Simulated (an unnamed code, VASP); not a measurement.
Ga36N35 in VASP and in the unnamed code

```
Ga N
1.0
     4.82756   -8.36157    0.00000
     4.82756    8.36157    0.00000
     0.00000    0.00000   10.48634
Ga N
36 35
Direct
  0.77778 0.22222 0.24031
  0.77778 0.22222 0.75096
  0.44400 0.22304 0.24909
  0.44441 0.22284 0.74983
  0.11238 0.22304 0.24909
  0.11176 0.22284 0.74983
  0.77696 0.55600 0.24909
  0.77716 0.55559 0.74983
  0.44444 0.55556 0.24913
  0.44444 0.55556 0.75042
  0.11238 0.55600 0.24909
  0.11176 0.55559 0.74983
  0.77696 0.88762 0.24909
  0.77716 0.88824 0.74983
  0.44400 0.88762 0.24909
  0.44441 0.88824 0.74983
  0.11111 0.88889 0.24923
  0.11111 0.88889 0.75046
  0.55347 0.11007 0.50068
  0.55511 0.11089 0.99880
  0.22160 0.10987 0.50084
  0.22209 0.11085 0.99944
  0.88993 0.11007 0.50068
  0.88911 0.11089 0.99880
  0.55499 0.44501 0.50080
  0.55555 0.44445 0.99947
  0.22335 0.44501 0.50080
  0.22223 0.44445 0.99947
  0.88993 0.44653 0.50068
  0.88911 0.44489 0.99880
  0.55499 0.77665 0.50080
  0.55555 0.77777 0.99947
  0.22160 0.77840 0.50084
  0.22209 0.77791 0.99944
  0.89013 0.77840 0.50084
  0.88915 0.77791 0.99944
  0.77778 0.22222 0.93886
  0.44583 0.22267 0.43775
  0.44469 0.22180 0.93790
  0.11018 0.22267 0.43775
  0.11044 0.22180 0.93790
  0.77733 0.55417 0.43775
  0.77820 0.55531 0.93790
  0.44444 0.55556 0.43758
  0.44444 0.55556 0.93806
  0.11018 0.55417 0.43775
  0.11044 0.55531 0.93790
  0.77733 0.88982 0.43775
  0.77820 0.88956 0.93790
  0.44583 0.88982 0.43775
  0.44469 0.88956 0.93790
  0.11111 0.88889 0.43761
  0.11111 0.88889 0.93806
  0.55572 0.11119 0.18930
  0.55657 0.11162 0.68704
  0.22229 0.11124 0.18787
  0.22224 0.11114 0.68802
  0.88881 0.11119 0.18930
  0.88838 0.11162 0.68704
  0.55559 0.44441 0.18770
  0.55549 0.44451 0.68806
  0.22215 0.44441 0.18770
  0.22235 0.44451 0.68806
  0.88881 0.44428 0.18930
  0.88838 0.44343 0.68704
  0.55559 0.77785 0.18770
  0.55549 0.77765 0.68806
  0.22229 0.77771 0.18787
  0.22224 0.77776 0.68802
  0.88876 0.77771 0.18787
  0.88886 0.77776 0.68802
```

Change from the starting cell: N vacancy (site b), charge +0, atoms relaxed at the host's cell.

Alike in both runs: functional PBE; k mesh 1 × 1 × 1; occupations gaussian, width 0.01 eV; collinear spin.

The unnamed code relaxed the structure, and its values are those at the end. VASP's run is a single point on that final structure, the one shown.

|  | VASP | unnamed code |
| --- | --- | --- |
| version | VASP 6.6.1 | unnamed code |
| potentials or method | VASP PAW PBE potentials, release 64 (Ga_d, N) | scalar-relativistic, plane waves, PAW |
| plane-wave cutoff (eV) | 520 | 420 |
| valence electrons in the cell | 643 | 643 |

```csv
,VASP,unnamed code,unnamed code less VASP
gap on the k mesh at the Fermi level (eV),0.06,0.06,+0.001
least direct gap on the mesh (eV),0.06,0.06,+0.001
rms of the force components (eV/Å),0.003,0.002,-0.0011
net moment per atom (μB),0.01,0.01,0.000
```

The functional is the same, so the differences come from potentials, cutoffs and numerics.

How long it took:

- unnamed code: 159 s of wall time on 4 threads of an Intel Xeon at 2.5 GHz (Skylake/Cascade Lake), started by `dft run input.yaml --threads 4 --pin off --max-ram 10240MiB --backend cpu --events-out ev --progress --plain --runs-dir out`.

Each time is that of a single run on a host shared with other jobs, which can slow it. The unnamed code's time covers its whole relaxation, of 5 steps. The unnamed code was a development build. These times show the scale of the cost.
